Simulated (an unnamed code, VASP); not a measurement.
# Two plane-wave programs on AlIn2N3

```xyz
6
Lattice="4.5980 0.0000 0.0000 0.0000 4.5980 0.0000 0.0000 0.0000 4.1201" Properties=species:S:1:pos:R:3 pbc="T T T"
Al    2.2990    2.2990    2.0601
In    2.2990    0.0000    0.0000
In    0.0000    2.2990    0.0000
N     2.2990    0.0000    2.0601
N     0.0000    2.2990    2.0601
N     2.2990    2.2990    0.0000
```

Alike in both runs: task relaxation of cell and atoms; functional PBE; k mesh 8 × 8 × 10; occupations gaussian, width 0.1 eV; no spin polarisation.

```csv
,VASP,unnamed code
version,VASP 6.6.1,unnamed code
potentials or method,"VASP PAW PBE potentials, release 64 (Al, In_d, N)","scalar-relativistic, plane waves, PAW"
plane-wave cutoff (eV),600,420
valence electrons in the cell,44,44
```

|  | VASP | unnamed code | unnamed code less VASP |
| --- | --- | --- | --- |
| gap on the k mesh at the Fermi level, each at its own relaxed structure (eV) | none | none | - |
| relaxed volume (Å³/atom) | 14.54 | 14.54 | -0.001 |
| relaxed length of the cell vector where the two differ most in proportion (Å) | 4.129 | 4.128 | -0.0014 |

A gap of «none» marks a metal or a gap that the smearing closes.

Cost of the runs:

- unnamed code: 126 s of wall time on 1 thread of an Intel Xeon at 2.5 GHz (Skylake/Cascade Lake), started by `dft run input.yaml --threads 1 --pin off --max-ram 2560MiB --backend cpu --events-out ev --progress --plain --runs-dir out`.

Each time is that of a single run on a shared host, so it is rough. The unnamed code's time covers its whole relaxation, of 5 steps. The unnamed code was a development build. These times show the scale of the cost.
